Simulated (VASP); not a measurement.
# I (Fmmm) in VASP: further runs

The runs below take I through density of states, elastic constants, with PBEsol, LDA.

All numbers are computed with VASP 6.6.1; they aren't measurements. Logs are shortened: lines on timing, memory, paths and dates and some standing lists are left out, and cuts for length are marked.

## Step 1: The cell of the first run

The structure is orthorhombic, space group Fmmm (No. 69). The conventional cell has a = 4.384 Å, b = 4.731 Å, c = 7.820 Å, α = 90.00°, β = 90.00°, γ = 90.00°. Within 4.2 Å of I (site symmetry mmm) lie 4 I at 3.23 Å.

## Step 2: Density of states, PBEsol

Contents of POSCAR:

```
I
1.0
    0.0000000000      2.3656004428      3.9098401324
    2.1922454667      0.0000000000      3.9098401324
    2.1922454667      2.3656004428      0.0000000000
I
1
Direct
    0.0000000000      0.0000000000      0.0000000000
```

Contents of INCAR.step1:

```
  PREC = Accurate
  ENCUT = 520
  EDIFF = 1E-6
  ISMEAR = -1
  SIGMA = 0.05
  LREAL = F
  LASPH = T
  NELM = 60
  ALGO = Normal
  ISIF = 2
  LWAVE = F
  LCHARG = T
  GGA = PS
  NBANDS = 10
```

Contents of KPOINTS.step1:

```
Automatic mesh
0
Gamma
  9 9 9
```

Contents of INCAR.step2:

```
  PREC = Accurate
  ENCUT = 520
  EDIFF = 1E-6
  ISMEAR = -5
  SIGMA = 0.05
  LREAL = F
  LASPH = T
  NELM = 60
  ALGO = Normal
  ISIF = 2
  LWAVE = F
  LCHARG = F
  GGA = PS
  LORBIT = 11
  NBANDS = 10
  NEDOS = 1001
  ICHARG = 11
```

Contents of KPOINTS.step2:

```
Automatic mesh
0
Gamma
  14 14 14
```

Potentials or basis: VASP PAW PBE potentials, release 64 (I).

Command:

```console
$ cat potpaw_PBE.64/I/POTCAR > POTCAR
$ cp INCAR.step1 INCAR
$ cp KPOINTS.step1 KPOINTS
$ mpirun -np 1 vasp_std > vasp.out
$ cp INCAR.step2 INCAR
$ cp KPOINTS.step2 KPOINTS
$ mpirun -np 1 vasp_std > vasp.out
```

OUTCAR:

```text
PREC = Accurate
   ENCUT = 520
   EDIFF = 1E-6
   ISMEAR = -5
   LREAL = F
   LASPH = T
   NELM = 60
   ISIF = 2
   GGA = PS
   LORBIT = 11
   ICHARG = 11

 ion  position               nearest neighbor table
   1  0.000  0.000  0.000-

  LATTYP: Found a face centered orthorhombic cell.
 ALAT       =     4.3844909334
 B/A-ratio  =     1.0790764441
 C/A-ratio  =     1.7834864717

  Lattice vectors:

 A1 = (   0.0000000000,   2.3656004428,   3.9098401324)
 A2 = (   2.1922454667,   0.0000000000,   3.9098401324)
 A3 = (   2.1922454667,   2.3656004428,   0.0000000000)

Analysis of symmetry for initial positions (statically):
=====================================================================
 Subroutine PRICEL returns:
 Original cell was already a primitive cell.

 Routine SETGRP: Setting up the symmetry group for a
 face centered orthorhombic supercell.

 Subroutine GETGRP returns: Found  8 space group operations
 (whereof  8 operations were pure point group operations)
 out of a pool of  8 trial point group operations.

The static configuration has the point symmetry D_2h.

Analysis of symmetry for dynamics (positions and initial velocities):
=====================================================================
 Subroutine PRICEL returns:
 Original cell was already a primitive cell.

 Routine SETGRP: Setting up the symmetry group for a
 face centered orthorhombic supercell.

 Subroutine GETGRP returns: Found  8 space group operations
 (whereof  8 operations were pure point group operations)
 out of a pool of  8 trial point group operations.

The dynamic configuration has the point symmetry D_2h.

 Subroutine INISYM returns: Found  8 space group operations
 (whereof  8 operations are pure point group operations),
 and found     1 'primitive' translations

----------------------------------------------------------------------------------------

                                     Primitive cell

  volume of cell :      40.5527

  direct lattice vectors                    reciprocal lattice vectors
     0.000000000  2.365600443  3.909840132    -0.228076649  0.211362828  0.127882467
     2.192245467  0.000000000  3.909840132     0.228076649 -0.211362828  0.127882467
     2.192245467  2.365600443  0.000000000     0.228076649  0.211362828 -0.127882467

  length of vectors
     4.569782852  4.482498193  3.225214046     0.336224818  0.336224818  0.336224818

  position of ions in fractional coordinates (direct lattice)
     0.000000000  0.000000000  0.000000000

  ion indices of the primitive-cell ions
   primitive index   ion index
                 1           1

----------------------------------------------------------------------------------------

 KPOINTS: Automatic mesh

Automatic generation of k-mesh.
 Grid dimensions read from file:
 generate k-points for:   14   14   14

 Generating k-lattice:

  Cartesian coordinates                     Fractional coordinates (reciprocal lattice)
    -0.016291189  0.015097345  0.009134462     0.071428571  0.000000000  0.000000000
     0.016291189 -0.015097345  0.009134462     0.000000000  0.071428571  0.000000000
     0.016291189  0.015097345 -0.009134462     0.000000000  0.000000000  0.071428571

  Length of vectors
     0.024016058  0.024016058  0.024016058

  Shift w.r.t. Gamma in fractional coordinates (k-lattice)
     0.000000000  0.000000000  0.000000000

 TETIRR: Found   2310 inequivalent tetrahedra from    16464

 Subroutine IBZKPT returns following result:
 ===========================================

 Found    428 irreducible k-points:

 Following reciprocal coordinates:
            Coordinates               Weight
  0.000000  0.000000  0.000000      1.000000
  0.071429  0.000000  0.000000      8.000000
  0.142857  0.000000  0.000000      8.000000
  0.214286 -0.000000  0.000000      8.000000
  0.285714  0.000000  0.000000      8.000000
  0.357143  0.000000  0.000000      8.000000
[... 16 lines left out ...]
  0.214286  0.142857  0.000000      8.000000
  0.285714  0.142857  0.000000      8.000000
 [... further k-points ...]
   k-points           NKPTS =    428   k-points in BZ     NKDIM =    428   number of bands    NBANDS=     10
   number of dos      NEDOS =   1001   number of ions     NIONS =      1
   total plane-waves  NPLWV =  31104
   dimension x,y,z NGX =    36 NGY =   36 NGZ =   24
   dimension x,y,z NGXF=    72 NGYF=   72 NGZF=   48
   ions per type =               1
   NGX,Y,Z   is equivalent  to a cutoff of  13.10, 13.35, 12.37 a.u.
   NGXF,Y,Z  is equivalent  to a cutoff of  26.19, 26.70, 24.74 a.u.
 SYSTEM =  unknown system
   PREC   = accura    normal or accurate (medium, high low for compatibility)
   ISTART =      0    job   : 0-new  1-cont  2-samecut
   ICHARG =     11    charge: 1-file 2-atom 10-const
   ISPIN  =      1    spin polarized calculation?
   LNONCOLLINEAR =      F non collinear calculations
   LSORBIT =      F    spin-orbit coupling
   LASPH  =      T    aspherical Exc in radial PAW
   ENCUT  =  520.0 eV  38.22 Ry    6.18 a.u.   8.50  8.33  6.00*2*pi/ulx,y,z
   NELM   =     60;   NELMIN=  2; NELMDL=  0     # of ELM steps
   EDIFF  = 0.1E-05   stopping-criterion for ELM
   LREAL  =      F    real-space projection
   EDIFFG = 0.1E-04   stopping-criterion for IOM
   NSW    =      0    number of steps for IOM
   IBRION =     -1    ionic relax: 0-MD 1-quasi-New 2-CG
   NFREE  =      0    steps in history (QN), initial steepest desc. (CG)
   ISIF   =      2    stress and relaxation
   ISYM   =      2    0-nonsym 1-usesym 2-fastsym
   POTIM  = 0.5000    time-step for ionic-motion
   TEBEG  =    0.0;   TEEND  =   0.0 temperature during run
   PSTRESS=    0.0 pullay stress
   NELECT =       7.0000    total number of electrons
   NUPDOWN=      -1.0000    fix difference up-down
   EMIN   =  10.00;   EMAX   =-10.00  energy-range for DOS
   EFERMI =   0.00;   METHOD = LEGACY
   ISMEAR =    -5;   SIGMA  =   0.05  broadening in eV -4-tet -1-fermi 0-gaus
   EFERMI_NEDOS =   21; number of points for ismear=-14 and -15
   IALGO  =     38    algorithm
   IMIX   =      4    mixing-type and parameters
     AMIX     =   0.40;   BMIX     =  1.00
     AMIX_MAG =   1.60;   BMIX_MAG =  1.00
  volume/ion in A,a.u.               =      40.55       273.66
  Fermi-wavevector in a.u.,A,eV,Ry     =   0.911523  1.722529 11.304731  0.830874
  Thomas-Fermi vector in A             =   2.035812
   LORBIT       =     11    0 simple, 1 ext, 2 COOP (PROOUT), +10 PAW based schemes
   GGA     = PS    functional components
   LHFCALC =     F    Hartree Fock is set to
   AEXX    =    0.0000 exact exchange contribution
   IVDW    =     0    specifies the selected vdW correction
   LEPSILON=     F    determine dielectric tensor
   LRPA    =     F    only Hartree local field effects (RPA)
 non-spin polarized calculation
 Fermi weights with tetrahedron method with Bloechl corrections
  energy-cutoff  :      520.00
  volume of cell :       40.55
 maximum number of plane-waves:      1112
 NGX is ok and might be reduce to    36

 number of electron       7.0000000 magnetization

 Free energy of the ion-electron system (eV)
  ---------------------------------------------------
  ext. energy  EPLUGINS =         0.00000000
  ---------------------------------------------------
  free energy    TOTEN  =        -1.67160710 eV

  energy without entropy =       -1.67160710  energy(sigma->0) =       -1.67160710

 E-fermi :   3.3218     XC(G=0):  -8.4416

 val. band max:        3.4460816892   @ k =   0.4286   0.5000   0.0714
 cond. band min:       3.3376711393   @ k =   0.4286   0.1429   0.1429
 fundamental gap:     -0.1084105499
 Fermi energy:         3.3217854264

 k-point     1 :       0.0000    0.0000    0.0000
  band No.  band energies     occupation
      1     -10.5272      2.00000
      2       1.4483      2.00000
      3       4.1581      0.00000
      4       4.4253      0.00000
      5       7.7519      0.00000
      6      10.8437      0.00000
      7      11.4833      0.00000
      8      15.4659      0.00000
      9      15.6604      0.00000
     10      15.7678      0.00000

 k-point     2 :       0.0714    0.0000    0.0000
  band No.  band energies     occupation
      1     -10.4723      2.00000
      2       1.4457      2.00000
      3       3.7489      0.20132
      4       4.3534      0.00000
      5       7.9191      0.00000
      6      11.0742      0.00000
      7      11.8962      0.00000
      8      14.0693      0.00000
      9      15.6834      0.00000
     10      16.1927      0.00000

 k-point     3 :       0.1429    0.0000    0.0000
  band No.  band energies     occupation
      1     -10.3120      2.00000
      2       1.4374      2.00000
      3       2.6285      2.04346
      4       4.4309      0.00000
      5       8.3300      0.00000
      6      11.3006      0.00000
      7      12.5633      0.00000
      8      13.3210      0.00000
      9      15.8504      0.00000
     10      16.5733      0.00000

 k-point     4 :       0.2143   -0.0000    0.0000
  band No.  band energies     occupation
      1     -10.0606      2.00000
      2       1.1950      2.00000
      3       1.5886      2.00000
      4       4.5757      0.00000
      5       8.8263      0.00000
      6      11.4190      0.00000
      7      11.6218      0.00000
      8      15.0545      0.00000
      9      16.1500      0.00000
     10      16.9293      0.00000
[... 222 lines left out ...]
 k-point    22 :       0.1429    0.1429    0.0000
  band No.  band energies     occupation
      1     -10.4824      2.00000
      2       0.9067      2.00000
      3       4.1137      0.00000
      4       4.3851      0.00000
      5       8.7372      0.00000
      6      10.7257      0.00000
      7      11.2508      0.00000
      8      15.8240      0.00000
      9      16.1075      0.00000
     10      16.2350      0.00000

 k-point    23 :       0.2143    0.1429    0.0000
  band No.  band energies     occupation
      1     -10.4081      2.00000
      2       0.7160      2.00000
      3       3.6935      0.26178
      4       4.2950      0.00000
      5       9.2758      0.00000
      6      10.8879      0.00000
      7      11.5929      0.00000
      8      14.7720      0.00000
      9      16.2003      0.00000
     10      16.9124      0.00000

 k-point    24 :       0.2857    0.1429    0.0000
  band No.  band energies     occupation
      1     -10.2333      2.00000
      2       0.6100      2.00000
      3       2.5661      2.08367
      4       4.3605      0.00000
      5       9.8387      0.00000
      6      11.0380      0.00000
      7      12.7885      0.00000
      8      13.8483      0.00000
      9      16.5213      0.00000
     10      17.3992      0.00000

 [... further k-points ...]

------------------------ aborting loop because EDIFF is reached ----------------------------------------

  FORCE on cell =-STRESS in cart. coord.  units (eV):
  Direction    XX          YY          ZZ          XY          YZ          ZX
  --------------------------------------------------------------------------------------
  -------------------------------------------------------------------------------------
  Total       -0.4211815     -0.5309731     -0.0802400      0.0000000      0.0000000      0.0000000
  in kB      -16.6402660    -20.9779745     -3.1701673      0.0000000      0.0000000      0.0000000
  external PRESSURE =     -13.5961359 kB  Pullay stress =       0.0000000 kB

 VOLUME and BASIS-vectors are now :
 -----------------------------------------------------------------------------
  energy-cutoff  :      520.00
  volume of cell :       40.55
      direct lattice vectors                 reciprocal lattice vectors
     0.000000000  2.365600443  3.909840132    -0.228076649  0.211362828  0.127882467
     2.192245467  0.000000000  3.909840132     0.228076649 -0.211362828  0.127882467
     2.192245467  2.365600443  0.000000000     0.228076649  0.211362828 -0.127882467

 POSITION                                       TOTAL-FORCE (eV/Angst)
 -----------------------------------------------------------------------------------
      0.00000      0.00000      0.00000         0.000000      0.000000     -0.000000
 -----------------------------------------------------------------------------------
    total drift:                               -0.000000      0.000000      0.000000

  FREE ENERGIE OF THE ION-ELECTRON SYSTEM (eV)
  ---------------------------------------------------
  free  energy   TOTEN  =        -1.6716071032 eV

  energy  without entropy=       -1.6716071032  energy(sigma->0) =       -1.67160710

 total charge

# of ion       s       p       d       tot
------------------------------------------
    1        1.548   2.587   0.028   4.163
```

Run time: 71 s. Hardware: 1 thread of Intel Xeon Platinum 8488C (Sapphire Rapids), shared host; peak memory 0.29 GiB.

Results:

* Valence electrons inside the program's atomic spheres: I 4.16

Levels at points of the mesh, in eV from the Fermi level:
| k point | band 1 | band 2 | band 3 | band 4 | band 5 | band 6 | band 7 | band 8 | band 9 |
| --- | --- | --- | --- | --- | --- | --- | --- | --- | --- |
| (0.00, 0.00, 0.00) | -13.85 | -1.87 | 0.84 | 1.10 | 4.43 | 7.52 | 8.16 | 12.14 | 12.34 |
| (0.50, 0.00, 0.00) | -12.39 | -5.18 | -1.67 | 1.77 | 4.72 | 9.12 | 10.55 | 11.91 | 12.35 |
| (0.50, 0.50, 0.00) | -13.60 | -4.04 | 0.61 | 0.90 | 6.98 | 7.22 | 10.60 | 14.62 | 15.18 |
| (0.50, 0.00, 0.50) | -11.09 | -4.36 | -3.43 | -0.41 | 3.91 | 6.57 | 9.60 | 10.39 | 11.10 |
| (0.00, 0.50, 0.50) | -11.05 | -4.04 | -3.73 | -0.70 | 3.85 | 5.70 | 10.37 | 10.61 | 12.01 |

Caveat: the PAW data sets were made with another functional, which shifts forces and pressure a little; spin-orbit coupling is left out, which moves the levels of the heavy elements; an odd number of electrons without spin polarisation forces a metal; a magnetic or distorted state may lie lower; tetrahedron occupations give inexact forces and stress in metals.

## Step 3: Elastic constants, LDA

Contents of INCAR:

```
SYSTEM = I
ALGO = Normal
EDIFF = 1E-8
ENCUT = 600
GGA = CA
IBRION = 6
ISIF = 3
ISMEAR = -1
LASPH = .TRUE.
LCHARG = .FALSE.
LREAL = .FALSE.
LWAVE = .FALSE.
NBANDS = 10
NELM = 60
NFREE = 2
NSW = 1
POTIM = 0.015
PREC = Accurate
SIGMA = 0.05
```

Contents of KPOINTS:

```
k-points
0
G
  7 7 7
  0 0 0
```

POSCAR is that of step 2.

Potentials or basis: VASP PAW LDA potentials, release 64 (I).

Command:

```console
$ cat potpaw_LDA.64/I/POTCAR > POTCAR
$ mpirun -np 1 vasp_std > vasp.out
```

Run time: 3.2 min. Hardware: 1 thread of Intel Xeon 6975P-C (Granite Rapids), shared host; peak memory 0.22 GiB.

Results (log left out):

```
Voigt bulk modulus : 22 GPa
```

Elastic tensor in Voigt notation (GPa, in the Cartesian axes of the cell as first typed):
```
50 42 -1  0  0  0
42 65 -3  0  0  0
-1 -3  5  0  0  0
 0  0  0  4  0  0
 0  0  0  0  3  0
 0  0  0  0  0 17
```

Clamped-ion elastic tensor (GPa):
```
50 42 -1  0  0  0
42 65 -3  0  0  0
-1 -3  5  0  0  0
 0  0  0  4  0  0
 0  0  0  0  3  0
 0  0  0  0  0 17
```

On the elastic constants: the pressures along x, y and z are −2.5, −3.1 and −1.0 GPa, from OUTCAR's first "in kB" line. That line isn't among those quoted here. By the convention of its IBRION = 6 tables, VASP leaves the pressure out of the nine constants of the upper-left block (C11, C12, …, C33). The slopes of stress against strain, which give the moduli and decide stability, include it. So each of those nine had the mean of the pressures along its two axes added, and the others, such as C44, are unchanged. For a stress that isn't hydrostatic this is approximate, and the constants may still be off by about 2 GPa. That makes C11 50 GPa in place of 52, and the Voigt bulk modulus 22 GPa in place of 24.

Caveat: the cell is under stress, which shifts elastic constants; spin-orbit coupling is left out, which moves the levels of the heavy elements.

(Continued in part 2 of 2.)
